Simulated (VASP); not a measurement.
Write the native input for VASP 6.6.1 that does the following.

| Quantity | Value |
| --- | --- |
| Task | single point |
| Functional | PBE |
| Potentials or basis | VASP PAW PBE potentials, release 64 (Ga_d, P) |
| Cutoff | 500 eV |
| k mesh | 4 × 4 × 4 |
| Occupations | gaussian, width 0.1 eV |
| Spin | no spin polarisation |
| Dipole correction | no |
| Further INCAR settings | ALGO = Normal; EDIFF = 1e-06; NBANDS = 24 |

The structure of GaP4 lies in POSCAR:

```
GaP4
1.0
   -2.8643709600      2.8643709600      2.8643709600
    2.8643709600     -2.8643709600      2.8643709600
    2.8643709600      2.8643709600     -2.8643709600
Ga P
1 4
Direct
    0.0000000000      0.0000000000      0.0000000000
    0.5000000000      0.5000000000      0.5000000000
    0.5000000000      0.0000000000      0.0000000000
    0.0000000000      0.0000000000      0.5000000000
    0.0000000000      0.5000000000      0.0000000000
```

The cell was generated, and may not be a known phase.

These files were run (other wordings do the same):

INCAR

```
SYSTEM = GaP4
PREC = Accurate
ENCUT = 500
EDIFF = 1E-6
ISMEAR = 0
SIGMA = 0.1
LREAL = .False.
LASPH = .True.
NELM = 120
ALGO = Normal
ISIF = 2
LWAVE = .False.
LCHARG = .False.
GGA = PE
NBANDS = 24
GGA_COMPAT = .False.
```

KPOINTS

```
regular mesh
0
Gamma
  4 4 4
  0 0 0
```

Potentials or basis: VASP PAW PBE potentials, release 64 (Ga_d, P).

Run with:

```console
$ cat potpaw_PBE.64/Ga_d/POTCAR potpaw_PBE.64/P/POTCAR > POTCAR
$ mpirun -np 1 vasp_std > vasp.out
```

It gave:

```yaml
Pressure: -0.1 GPa
Band_gap_on_the_k_mesh: zero (an odd number of electrons rules out a gap without spin polarisation)
```

Caveat: the k points lie up to 0.39 Å⁻¹ apart, too coarse for converged energies and pressures of a metal; an odd number of electrons without spin polarisation forces a metal; a magnetic or distorted state may lie lower.

Wall time 13 s on 1 thread of Intel(R) Xeon(R) Processor (Emerald Rapids), with other jobs on the host, peak memory 0.2 GiB.
